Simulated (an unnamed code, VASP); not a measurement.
## One calculation of InAs, two programs

```
In As
1.0
     0.00703    3.05459    3.05459
     3.05459    0.00703    3.05459
     3.06162    3.06162    0.00000
In As
1 1
Cartesian
  0.0000 0.0000 0.0023
  1.5308 1.5308 1.5250
```

Change from the starting cell: shear_xy strain +0.5%.

Alike in both runs: task single point; functional PBE; k mesh 8 × 8 × 8; occupations fermi-dirac, width 0.02 eV; no spin polarisation.

|  | VASP | unnamed code |
| --- | --- | --- |
| version | VASP 6.6.1 | unnamed code |
| potentials or method | VASP PAW PBE potentials, release 64 (In_d, As) | plane waves, PAW |
| plane-wave cutoff (eV) | 500 | 420 |
| valence electrons in the cell | 18 | 28 |

|  | VASP | unnamed code | unnamed code less VASP |
| --- | --- | --- | --- |
| pressure (GPa) | 2.1 | 2.0 | -0.06 |
| traceless stress, the component that is largest in VASP (GPa) | -0.16 | -0.16 | 0.000 |

VASP's potentials hold 18 valence electrons a cell and the unnamed code's 28, so a difference there can come from the potentials and not from the codes.

Cost of the runs:

|  | VASP | unnamed code |
| --- | --- | --- |
| wall time | not given | 6 s |
| run on | 1 core | 4 threads |
| processor | Intel Xeon 6975P-C (Granite Rapids) | Intel Xeon at 2.5 GHz (Skylake/Cascade Lake) |
| launch command | `mpirun -np 1 vasp_std > vasp.out` | `dft run input.yaml --threads 4 --pin off --max-ram 4608MiB --backend cpu --events-out ev --progress --plain --runs-dir out` |

Each time is that of a single run on a host shared with other jobs, which can slow it. A time includes anything else that the run computed. The unnamed code was a development build. These times show the scale of the cost.
